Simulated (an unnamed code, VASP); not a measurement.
# Two plane-wave programs on Hf27CO55

```
Hf O C
1.0
    10.77631    0.00000    0.00000
     5.38815    9.33256    0.00000
     0.00000    0.00000   22.83235
Hf O C
27 55 1
Direct
  0.11111 0.11111 0.14161
  0.44444 0.11111 0.14161
  0.77778 0.11111 0.14161
  0.11111 0.44444 0.14161
  0.44444 0.44444 0.14161
  0.77778 0.44444 0.14161
  0.11111 0.77778 0.14161
  0.44444 0.77778 0.14161
  0.77778 0.77778 0.14161
  0.88909 0.22243 0.26790
  0.22183 0.22242 0.26791
  0.55538 0.22256 0.26784
  0.88907 0.55516 0.26791
  0.22304 0.55637 0.26820
  0.55389 0.55639 0.26823
  0.88924 0.88872 0.26785
  0.22306 0.88725 0.26822
  0.55539 0.88872 0.26784
  0.99891 0.00031 0.39510
  0.33422 0.00024 0.39511
  0.66670 0.00000 0.39291
  0.99998 0.33334 0.39346
  0.33418 0.33217 0.39511
  0.66690 0.33227 0.39511
  0.99885 0.66747 0.39511
  0.33314 0.66665 0.39672
  0.66687 0.66753 0.39511
  0.11245 0.10841 0.42886
  0.44236 0.11215 0.42935
  0.77885 0.11218 0.42934
  0.11245 0.44580 0.42886
  0.45073 0.43178 0.43064
  0.77507 0.44580 0.42886
  0.09860 0.78402 0.43061
  0.45085 0.78421 0.43066
  0.77884 0.77568 0.42934
  0.88889 0.22222 0.17372
  0.22222 0.22222 0.17372
  0.55556 0.22222 0.17372
  0.88889 0.55556 0.17372
  0.22222 0.55556 0.17372
  0.55556 0.55556 0.17372
  0.88889 0.88889 0.17372
  0.22222 0.88889 0.17372
  0.55556 0.88889 0.17372
  0.00236 0.99892 0.30121
  0.33208 0.99893 0.30121
  0.66670 0.00000 0.29846
  0.00000 0.33334 0.30007
  0.33208 0.33565 0.30120
  0.66557 0.33570 0.30122
  0.00233 0.66541 0.30121
  0.33331 0.66667 0.29775
  0.66557 0.66539 0.30122
  0.11095 0.11142 0.23553
  0.44275 0.11196 0.23600
  0.77865 0.11197 0.23600
  0.11095 0.44429 0.23553
  0.44532 0.44269 0.23527
  0.77808 0.44429 0.23554
  0.10936 0.77866 0.23527
  0.44532 0.77866 0.23528
  0.77863 0.77606 0.23600
  0.88966 0.22301 0.36246
  0.22067 0.22300 0.36247
  0.55767 0.21797 0.36159
  0.88967 0.55401 0.36247
  0.22599 0.55928 0.36423
  0.54793 0.55938 0.36427
  0.88468 0.89101 0.36160
  0.22606 0.88132 0.36425
  0.55771 0.89104 0.36157
  0.00000 0.00000 0.10949
  0.33333 0.00000 0.10949
  0.66667 0.00000 0.10949
  0.00000 0.33333 0.10949
  0.33333 0.33333 0.10949
  0.66667 0.33333 0.10949
  0.00000 0.66667 0.10949
  0.33333 0.66667 0.10949
  0.66667 0.66667 0.10949
  0.33473 0.66681 0.55300
  0.33403 0.66674 0.50334
```

Alike in both runs: task single point; functional PBE; k mesh 1 × 1 × 1; occupations gaussian, width 0.03 eV; no spin polarisation.

```csv
,VASP,unnamed code
version,VASP 6.6.1,unnamed code
potentials or method,"VASP PAW PBE potentials, release 64 (Hf_pv, O, C)","scalar-relativistic, plane waves, PAW"
plane-wave cutoff (eV),520,420
valence electrons in the cell,604,1036
```

```csv
,VASP,unnamed code,unnamed code less VASP
rms of the force components (eV/Å),0.174,0.145,-0.0290
```

VASP's potentials hold 604 valence electrons a cell and the unnamed code's 1036, so a difference there can come from the potentials and not from the codes.

Spin-orbit coupling is off throughout. Noted on VASP's run: the standard files for N, O and F lose accuracy on very short bonds.

How long it took:

- unnamed code: 6.8 s of wall time on 8 threads of an AMD EPYC 9R45 (Zen 5), started by `dft run input.yaml --threads 8 --pin off --max-ram 20480MiB --backend cpu --events-out ev --progress --plain --runs-dir out`.

Each run was timed once on a shared host, so it is rough. A run may also have computed things that aren't shown. The unnamed code was a development build.
